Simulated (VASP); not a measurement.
# Rb3Sr: single point with revPBE

The system is Rb3Sr.

```
Sr Rb
1.0
     8.94211    0.00000    0.00000
     0.00000    8.94211    0.00000
     0.00000    0.00000    8.94211
Sr Rb
1 3
Direct
  0.00000 0.00000 0.00000
  0.50000 0.00000 0.00000
  0.00000 0.00000 0.50000
  0.00000 0.50000 0.00000
```

```yaml
Program: VASP 6.6.1
Task: single point
Functional: revPBE
Potentials_or_basis: VASP PAW PBE potentials, release 64 (Sr_sv, Rb_sv)
Cutoff: 500 eV
k_mesh: 2 × 2 × 2
Occupations: methfessel-paxton, width 0.1 eV
Spin: no spin polarisation
Dipole_correction: no
Further_INCAR_settings: ALGO = Normal; EDIFF = 1e-06; NBANDS = 26
```

| Item | Value |
| --- | --- |
| Pressure | 0.0 GPa |
| Band gap on the k mesh | zero (an odd number of electrons rules out a gap without spin polarisation) |

Levels at points of the mesh, in eV from the Fermi level:
| k point | band 16 | band 17 | band 18 | band 19 | band 20 | band 21 |
| --- | --- | --- | --- | --- | --- | --- |
| (0.00, 0.00, 0.00) | -13.03 | -1.72 | 0.54 | 0.54 | 0.73 | 0.73 |
| (0.50, 0.00, 0.00) | -13.03 | -1.54 | -0.26 | 0.62 | 0.79 | 0.79 |
| (0.50, 0.50, 0.00) | -13.03 | -1.33 | -0.16 | -0.16 | 0.70 | 0.82 |
| (0.50, 0.50, 0.50) | -13.03 | -1.09 | -0.07 | -0.07 | -0.07 | 0.79 |

Wall time 2.2 min on 1 thread of Intel Xeon 8481C (shared host), peak memory 0.71 GiB.

Caveat: the PAW data sets were made with another functional, which shifts forces and pressure a little.
